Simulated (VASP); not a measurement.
SiC, 8 atoms in the cell. The structure is hexagonal, space group P6_3mc (No. 186). Conventional cell: a = 3.094 Å, b = 3.094 Å, c = 10.129 Å, α = 90.00°, β = 90.00°, γ = 120.00°. Within 2.5 Å of Si (site symmetry 3m) lie 4 C at 1.90 Å. Si (site symmetry 3m) has 4 C at 1.89 to 1.90 Å within 2.5 Å. Within 2.5 Å of C (site symmetry 3m) lie 4 Si at 1.89 to 1.90 Å. Within 2.5 Å of C (site symmetry 3m) lie 4 Si at 1.90 Å. 

| Quantity | Value |
| --- | --- |
| Program | VASP 6.6.1 |
| Task | single point |
| Functional | PBE |
| Potentials or basis | VASP PAW PBE potentials, release 64 (Si, C) |
| Cutoff | 600 eV |
| k mesh | 12 × 12 × 4 |
| Occupations | gaussian, width 0.01 eV |
| Spin | no spin polarisation |
| Dipole correction | no |
| Further INCAR settings | ALGO = Normal; EDIFF = 1e-06; NBANDS = 26 |

Potentials or basis: VASP PAW PBE potentials, release 64 (Si, C).

Run with:

```bash
$ cat potpaw_PBE.64/Si/POTCAR potpaw_PBE.64/C/POTCAR > POTCAR
$ mpirun -np 1 vasp_std > vasp.out
```

Hardware: 1 thread of Intel(R) Xeon(R) Processor (Emerald Rapids) (shared host).

How long does it take, and how much memory?

Run time: 3.5 min on 1 thread of Intel(R) Xeon(R) Processor (Emerald Rapids), on a shared host, peak memory 0.3 GiB. Counts: scf iterations 14, k points 57.
